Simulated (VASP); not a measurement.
# GaN (P3m1) in VASP: further runs, part 2 of 2

VASP 6.6.1. The steps go on from the part before.

## 3. Single point, r2SCAN (mode 6 (335.5 1/cm) frozen in, largest displacement -0.200 Å)

The input, POSCAR:

```
GaN
1.0
    3.1830984299      0.0000000000      0.0000000000
   -1.5915492150      2.7566441030      0.0000000000
    0.0000000000      0.0000000000      5.1835962425
Ga N
2 2
Direct
    0.3333333333      0.6666666667      0.9605268526
    0.6666666667      0.3333333333      0.5376933566
    0.3333333333      0.6666666667      0.3723614536
    0.6666666667      0.3333333333      0.8794183372
```

The input, INCAR.step1:

```
  PREC = Accurate
  ENCUT = 520
  ISMEAR = 0
  SIGMA = 0.05
  LREAL = F
  LASPH = T
  NELM = 80
  NBANDS = 26
  GGA = PE
  ALGO = Normal
  EDIFF = 1E-4
  LWAVE = T
  LCHARG = F
```

The input, INCAR.step2:

```
  PREC = Accurate
  ENCUT = 520
  EDIFF = 1E-7
  ISMEAR = 0
  SIGMA = 0.05
  LREAL = F
  LASPH = T
  NELM = 80
  ALGO = Normal
  ISIF = 2
  LWAVE = F
  LCHARG = F
  METAGGA = R2SCAN
  LMIXTAU = T
  NBANDS = 26
  ISTART = 1
```

The input, KPOINTS:

```
Automatic mesh
0
Gamma
  12 12 6
```

Potentials or basis: VASP PAW PBE potentials, release 64 (Ga_d, N).

Run with:

```console
cat potpaw_PBE.64/Ga_d/POTCAR potpaw_PBE.64/N/POTCAR > POTCAR
cp INCAR.step1 INCAR
mpirun -np 1 vasp_std > vasp.out
cp INCAR.step2 INCAR
mpirun -np 1 vasp_std > vasp.out
```

OUTCAR:

```text
PREC = Accurate
   ENCUT = 520
   EDIFF = 1E-7
   ISMEAR = 0
   LREAL = F
   LASPH = T
   NELM = 80
   ISIF = 2
   METAGGA = R2SCAN
   ISTART = 1

 ion  position               nearest neighbor table
   1  0.333  0.667  0.961-   4 1.89   4 1.89   4 1.89   3 2.13   2 2.86   2 2.86   2 2.86
   2  0.667  0.333  0.538-   4 1.77   3 2.03   3 2.03   3 2.03   1 2.86   1 2.86   1 2.86
   3  0.333  0.667  0.372-   2 2.03   2 2.03   2 2.03   1 2.13
   4  0.667  0.333  0.879-   2 1.77   1 1.89   1 1.89   1 1.89

  LATTYP: Found a hexagonal cell.
 ALAT       =     3.1830984299
 C/A-ratio  =     1.6284750084

  Lattice vectors:

 A1 = (   3.1830984299,   0.0000000000,   0.0000000000)
 A2 = (  -1.5915492150,   2.7566441030,   0.0000000000)
 A3 = (   0.0000000000,   0.0000000000,   5.1835962425)

Analysis of symmetry for initial positions (statically):
=====================================================================
 Subroutine PRICEL returns:
 Original cell was already a primitive cell.

 Routine SETGRP: Setting up the symmetry group for a
 hexagonal supercell.

 Subroutine GETGRP returns: Found  6 space group operations
 (whereof  6 operations were pure point group operations)
 out of a pool of 24 trial point group operations.

The static configuration has the point symmetry C_3v.

Analysis of symmetry for dynamics (positions and initial velocities):
=====================================================================
 Subroutine PRICEL returns:
 Original cell was already a primitive cell.

 Routine SETGRP: Setting up the symmetry group for a
 hexagonal supercell.

 Subroutine GETGRP returns: Found  6 space group operations
 (whereof  6 operations were pure point group operations)
 out of a pool of 24 trial point group operations.

The dynamic configuration has the point symmetry C_3v.

 Subroutine INISYM returns: Found  6 space group operations
 (whereof  6 operations are pure point group operations),
 and found     1 'primitive' translations

----------------------------------------------------------------------------------------

                                     Primitive cell

  volume of cell :      45.4843

  direct lattice vectors                    reciprocal lattice vectors
     3.183098430  0.000000000  0.000000000     0.314159308  0.181379961  0.000000000
    -1.591549215  2.756644103  0.000000000     0.000000000  0.362759922  0.000000000
     0.000000000  0.000000000  5.183596243     0.000000000  0.000000000  0.192916260

  length of vectors
     3.183098430  3.183098430  5.183596243     0.362759922  0.362759922  0.192916260

  position of ions in fractional coordinates (direct lattice)
     0.333333333  0.666666667  0.960526853
     0.666666667  0.333333333  0.537693357
     0.333333333  0.666666667  0.372361454
     0.666666667  0.333333333  0.879418337

  ion indices of the primitive-cell ions
   primitive index   ion index
                 1           1
                 2           2
                 3           3
                 4           4

----------------------------------------------------------------------------------------

 KPOINTS: Automatic mesh

Automatic generation of k-mesh.
 Grid dimensions read from file:
 generate k-points for:   12   12    6

 Generating k-lattice:

  Cartesian coordinates                     Fractional coordinates (reciprocal lattice)
     0.026179942  0.015114997  0.000000000     0.083333333  0.000000000  0.000000000
     0.000000000  0.030229994  0.000000000     0.000000000  0.083333333  0.000000000
     0.000000000  0.000000000  0.032152710     0.000000000  0.000000000  0.166666667

  Length of vectors
     0.030229994  0.030229994  0.032152710

  Shift w.r.t. Gamma in fractional coordinates (k-lattice)
     0.000000000  0.000000000  0.000000000

 Subroutine IBZKPT returns following result:
 ===========================================

 Found    100 irreducible k-points:

 Following reciprocal coordinates:
            Coordinates               Weight
  0.000000  0.000000  0.000000      1.000000
  0.083333  0.000000  0.000000      6.000000
  0.166667  0.000000  0.000000      6.000000
  0.250000  0.000000  0.000000      6.000000
  0.333333  0.000000  0.000000      6.000000
  0.416667  0.000000  0.000000      6.000000
[... 16 lines left out ...]
  0.166667  0.000000  0.166667      6.000000
  0.000000  0.166667  0.166667      6.000000
 [... further k-points ...]
   k-points           NKPTS =    100   k-points in BZ     NKDIM =    100   number of bands    NBANDS=     26
   number of dos      NEDOS =    301   number of ions     NIONS =      4
   total plane-waves  NPLWV =  23040
   dimension x,y,z NGX =    24 NGY =   24 NGZ =   40
   dimension x,y,z NGXF=    48 NGYF=   48 NGZF=   80
   ions per type =               2   2
   NGX,Y,Z   is equivalent  to a cutoff of  12.53, 12.53, 12.83 a.u.
   NGXF,Y,Z  is equivalent  to a cutoff of  25.07, 25.07, 25.66 a.u.
 SYSTEM =  unknown system
   PREC   = accura    normal or accurate (medium, high low for compatibility)
   ISTART =      1    job   : 0-new  1-cont  2-samecut
   ICHARG =      0    charge: 1-file 2-atom 10-const
   ISPIN  =      1    spin polarized calculation?
   LNONCOLLINEAR =      F non collinear calculations
   LSORBIT =      F    spin-orbit coupling
   LASPH  =      T    aspherical Exc in radial PAW
   ENCUT  =  520.0 eV  38.22 Ry    6.18 a.u.   5.92  5.92  9.64*2*pi/ulx,y,z
   NELM   =     80;   NELMIN=  2; NELMDL=  0     # of ELM steps
   EDIFF  = 0.1E-06   stopping-criterion for ELM
   LREAL  =      F    real-space projection
   EDIFFG = 0.1E-05   stopping-criterion for IOM
   NSW    =      0    number of steps for IOM
   IBRION =     -1    ionic relax: 0-MD 1-quasi-New 2-CG
   NFREE  =      0    steps in history (QN), initial steepest desc. (CG)
   ISIF   =      2    stress and relaxation
   ISYM   =      2    0-nonsym 1-usesym 2-fastsym
   POTIM  = 0.5000    time-step for ionic-motion
   TEBEG  =    0.0;   TEEND  =   0.0 temperature during run
   PSTRESS=    0.0 pullay stress
   NELECT =      36.0000    total number of electrons
   NUPDOWN=      -1.0000    fix difference up-down
   EMIN   =  10.00;   EMAX   =-10.00  energy-range for DOS
   EFERMI =   0.00;   METHOD = LEGACY
   ISMEAR =     0;   SIGMA  =   0.05  broadening in eV -4-tet -1-fermi 0-gaus
   EFERMI_NEDOS =   21; number of points for ismear=-14 and -15
   IALGO  =     38    algorithm
   IMIX   =      4    mixing-type and parameters
     AMIX     =   0.40;   BMIX     =  1.00
     AMIX_MAG =   1.60;   BMIX_MAG =  1.00
  volume/ion in A,a.u.               =      11.37        76.74
  Fermi-wavevector in a.u.,A,eV,Ry     =   1.514334  2.861676 31.200984  2.293208
  Thomas-Fermi vector in A             =   2.624005
   LORBIT       =      0    0 simple, 1 ext, 2 COOP (PROOUT), +10 PAW based schemes
   METAGGA = R2SCAN    functional components
   LHFCALC =     F    Hartree Fock is set to
   AEXX    =    0.0000 exact exchange contribution
   IVDW    =     0    specifies the selected vdW correction
   LEPSILON=     F    determine dielectric tensor
   LRPA    =     F    only Hartree local field effects (RPA)
 non-spin polarized calculation
 Gauss-broadening in eV      SIGMA  =   0.05
  energy-cutoff  :      520.00
  volume of cell :       45.48
 maximum number of plane-waves:      1248
   NGX = 11   NGY = 11   NGZ = 19

 number of electron      35.9999994 magnetization

 Free energy of the ion-electron system (eV)
  ---------------------------------------------------
  ext. energy  EPLUGINS =         0.00000000
  ---------------------------------------------------
  free energy    TOTEN  =       -42.64039681 eV

  energy without entropy =      -42.64039681  energy(sigma->0) =      -42.64039681

 E-fermi :   6.2384     XC(G=0): -12.6577

 val. band max:        5.9598723891   @ k =   0.0000   0.0000   0.0000
 cond. band min:       6.9563200834   @ k =   0.0000   0.0000   0.0000
 fundamental gap:      0.9964476943
 Fermi energy:         6.2383695380

 k-point     1 :       0.0000    0.0000    0.0000
  band No.  band energies     occupation
      1     -13.0294      2.00000
      2      -9.9965      2.00000
      3      -9.5899      2.00000
      4      -9.5898      2.00000
      5      -9.1811      2.00000
      6      -9.1811      2.00000
[... 18 lines left out ...]
     25      17.4612      0.00000
     26      17.4613      0.00000
[... 644 lines left out ...]
      4      -9.5158      2.00000
      5      -9.2234      2.00000
      6      -9.1818      2.00000
[... 18 lines left out ...]
     25      17.0620      0.00000
     26      17.6896      0.00000

 [... further k-points ...]
[... 5 lines left out ...]
  --------------------------------------------------------------------------------------
  -------------------------------------------------------------------------------------
  Total        1.4771183      1.4771183      2.8982968     -0.0000000      0.0000000     -0.0000000
  in kB       52.0312099     52.0312099    102.0919498     -0.0000000      0.0000000     -0.0000000
  external PRESSURE =      68.7181232 kB  Pullay stress =       0.0000000 kB

 VOLUME and BASIS-vectors are now :
 -----------------------------------------------------------------------------
  energy-cutoff  :      520.00
  volume of cell :       45.48
      direct lattice vectors                 reciprocal lattice vectors
     3.183098430  0.000000000  0.000000000     0.314159308  0.181379961  0.000000000
    -1.591549215  2.756644103  0.000000000     0.000000000  0.362759922  0.000000000
     0.000000000  0.000000000  5.183596243     0.000000000  0.000000000  0.192916260

 POSITION                                       TOTAL-FORCE (eV/Angst)
 -----------------------------------------------------------------------------------
     -0.00000      1.83776      4.97898         0.000000      0.000000      4.529907
      1.59155      0.91888      2.78719        -0.000000      0.000000     -7.396349
     -0.00000      1.83776      1.93017         0.000000     -0.000000      1.138559
      1.59155      0.91888      4.55855         0.000000     -0.000000      1.727882
 -----------------------------------------------------------------------------------
    total drift:                               -0.000007      0.000008     -0.013640

  FREE ENERGIE OF THE ION-ELECTRON SYSTEM (eV)
  ---------------------------------------------------
  free  energy   TOTEN  =       -42.6403968071 eV

  energy  without entropy=      -42.6403968071  energy(sigma->0) =      -42.64039681
```

Wall time 5.3 min (1 thread of Intel Xeon 6975P-C, shared host); peak memory 0.24 GiB.

What came out:

```
Free energy            : -42.6404 eV
Pressure               : 6.9 GPa
Largest force          : 7.396 eV/Å
Band gap on the k mesh : 1.00 eV, direct
```

Forces in eV/Å, atoms in the order of the input:
```
Ga   0.000  0.000  4.530
Ga   0.000  0.000 -7.396
N    0.000  0.000  1.139
N    0.000  0.000  1.728
```

Stress tensor (GPa, compression positive):
```
 5.20  0.00  0.00
 0.00  5.20  0.00
 0.00  0.00 10.21
```

Caveat: the cell differs from its parent crystal (mode 6 (335.5 1/cm) frozen in, largest displacement -0.200 Å); the PAW data sets were made with another functional, which shifts forces and pressure a little.

## 4. Single point, r2SCAN (mode 6 (335.5 1/cm) frozen in, largest displacement +0.150 Å)

The input, POSCAR:

```
GaN
1.0
    3.1830984299      0.0000000000      0.0000000000
   -1.5915492150      2.7566441030      0.0000000000
    0.0000000000      0.0000000000      5.1835962425
Ga N
2 2
Direct
    0.3333333333      0.6666666667      1.0280475436
    0.6666666667      0.3333333333      0.4701726656
    0.3333333333      0.6666666667      0.3785362268
    0.6666666667      0.3333333333      0.8732435640
```

The input, INCAR.step1:

```
SYSTEM = GaN
  PREC = Accurate
  ENCUT = 520
  ISMEAR = 0
  SIGMA = 0.05
  LREAL = .False.
  LASPH = .True.
  NELM = 60
  NBANDS = 26
  GGA = PE
  ALGO = Normal
  EDIFF = 1E-4
  LWAVE = .True.
  LCHARG = .False.
```

The input, INCAR.step2:

```
SYSTEM = GaN
  PREC = Accurate
  ENCUT = 520
  EDIFF = 1E-6
  ISMEAR = 0
  SIGMA = 0.05
  LREAL = .False.
  LASPH = .True.
  NELM = 60
  ALGO = Normal
  ISIF = 2
  LWAVE = .False.
  LCHARG = .False.
  METAGGA = R2SCAN
  LMIXTAU = .True.
  NBANDS = 26
  ISTART = 1
```

The input, KPOINTS:

```
Automatic mesh
0
Gamma
  12 12 6
  0 0 0
```

Run with:

```console
cat potpaw_PBE.64/Ga_d/POTCAR potpaw_PBE.64/N/POTCAR > POTCAR
cp INCAR.step1 INCAR
mpirun -np 1 vasp_std > vasp.out
cp INCAR.step2 INCAR
mpirun -np 1 vasp_std > vasp.out
```

Run time: 4.2 min. Hardware: 1 thread of Intel Xeon 6975P-C, shared host; peak memory 0.24 GiB.

Results (log left out):

| Property | Result |
| --- | --- |
| Free energy | -43.1589 eV |
| Pressure | 4.3 GPa |
| Largest force | 5.227 eV/Å |
| Band gap on the k mesh | 1.46 eV, direct |

Forces in eV/Å, atoms in the order of the input:
```
Ga   0.000  0.000 -5.227
Ga   0.000  0.000  3.644
N    0.000  0.000  0.888
N    0.000  0.000  0.696
```

Stress tensor (GPa, compression positive):
```
3.47 0.00 0.00
0.00 3.47 0.00
0.00 0.00 6.05
```

Levels at points of the mesh, in eV from the valence-band top:
```tsv
k point	band 15	band 16	band 17	band 18	band 19	band 20	band 21	band 22
(0.00, 0.00, 0.00)	-2.32	-0.63	0.00	0.00	1.46	4.38	9.26	9.69
(0.50, 0.00, 0.00)	-4.78	-4.04	-2.73	-1.10	4.42	5.65	6.09	8.69
(0.00, 0.00, 0.50)	-2.20	-2.20	-0.14	-0.14	3.44	4.70	8.17	9.25
(0.50, 0.00, 0.50)	-3.80	-2.95	-1.97	-1.49	4.02	4.12	7.40	8.23
```

Caveat: the cell differs from its parent crystal (mode 6 (335.5 1/cm) frozen in, largest displacement +0.150 Å); the PAW data sets were made with another functional, which shifts forces and pressure a little.

## 5. Single point, r2SCAN (mode 6 (335.5 1/cm) frozen in, largest displacement -0.100 Å)

The input, POSCAR:

```
GaN
1.0
    3.1830984299      0.0000000000      0.0000000000
   -1.5915492150      2.7566441030      0.0000000000
    0.0000000000      0.0000000000      5.1835962425
Ga N
2 2
Direct
    0.3333333333      0.6666666667      0.9798184786
    0.6666666667      0.3333333333      0.5184017306
    0.3333333333      0.6666666667      0.3741256745
    0.6666666667      0.3333333333      0.8776541163
```

The input, INCAR.step1:

```
SYSTEM = GaN
ALGO     = Normal         ! electronic algorithm
EDIFF    = 1E-4           ! SCF threshold, eV
ENCUT    = 520            ! plane-wave cutoff, eV
GGA      = PE             ! functional
ISMEAR   = 0              ! smearing method
LASPH    = .TRUE.         ! aspherical terms in the spheres
LCHARG   = .FALSE.        ! write CHGCAR
LREAL    = .FALSE.        ! projectors in reciprocal space
LWAVE    = .TRUE.         ! write WAVECAR
NBANDS   = 26             ! bands
NELM     = 100            ! most SCF steps
PREC     = Accurate       ! precision mode
SIGMA    = 0.05           ! smearing width, eV
```

The input, INCAR.step2:

```
SYSTEM = GaN
ALGO     = Normal         ! electronic algorithm
EDIFF    = 1E-6           ! SCF threshold, eV
ENCUT    = 520            ! plane-wave cutoff, eV
ISIF     = 2              ! what is computed and relaxed
ISMEAR   = 0              ! smearing method
ISTART   = 1            
LASPH    = .TRUE.         ! aspherical terms in the spheres
LCHARG   = .FALSE.        ! write CHGCAR
LMIXTAU  = .TRUE.       
LREAL    = .FALSE.        ! projectors in reciprocal space
LWAVE    = .FALSE.        ! write WAVECAR
METAGGA  = R2SCAN         ! meta-GGA
NBANDS   = 26             ! bands
NELM     = 100            ! most SCF steps
PREC     = Accurate       ! precision mode
SIGMA    = 0.05           ! smearing width, eV
```

The input, KPOINTS:

```
k-points
0
G
  12 12 6
  0 0 0
```

Run with:

```console
cat potpaw_PBE.64/Ga_d/POTCAR potpaw_PBE.64/N/POTCAR > POTCAR
cp INCAR.step1 INCAR
mpirun -np 1 vasp_std > vasp.out
cp INCAR.step2 INCAR
mpirun -np 1 vasp_std > vasp.out
```

Run time: 4.6 min. Hardware: 1 thread of Intel Xeon 6975P-C, shared host; peak memory 0.24 GiB.

The run converged. Its results:

| Item | Value |
| --- | --- |
| Free energy | -43.5279 eV |
| Pressure | 2.6 GPa |
| Largest force | 3.282 eV/Å |
| Band gap on the k mesh | 1.88 eV, direct |

Forces in eV/Å, atoms in the order of the input:
```
Ga   0.000  0.000  2.587
Ga   0.000  0.000 -3.282
N    0.000  0.000  0.336
N    0.000  0.000  0.359
```

Stress tensor (GPa, compression positive):
```
2.23 0.00 0.00
0.00 2.23 0.00
0.00 0.00 3.29
```

Levels at points of the mesh, in eV from the valence-band top:
```
           k point  band 15  band 16  band 17  band 18  band 19  band 20  band 21  band 22
(0.00, 0.00, 0.00)    -1.75    -0.36     0.00     0.00     1.88     4.56     9.58    10.12
(0.50, 0.00, 0.00)    -4.59    -3.47    -2.51    -1.09     4.95     5.92     6.27     8.99
(0.00, 0.00, 0.50)    -1.58    -1.58    -0.19    -0.19     3.96     4.82     8.55     9.27
(0.50, 0.00, 0.50)    -3.13    -2.58    -1.90    -1.57     4.42     4.51     7.79     8.38
```

Caveat: the cell differs from its parent crystal (mode 6 (335.5 1/cm) frozen in, largest displacement -0.100 Å); the PAW data sets were made with another functional, which shifts forces and pressure a little.
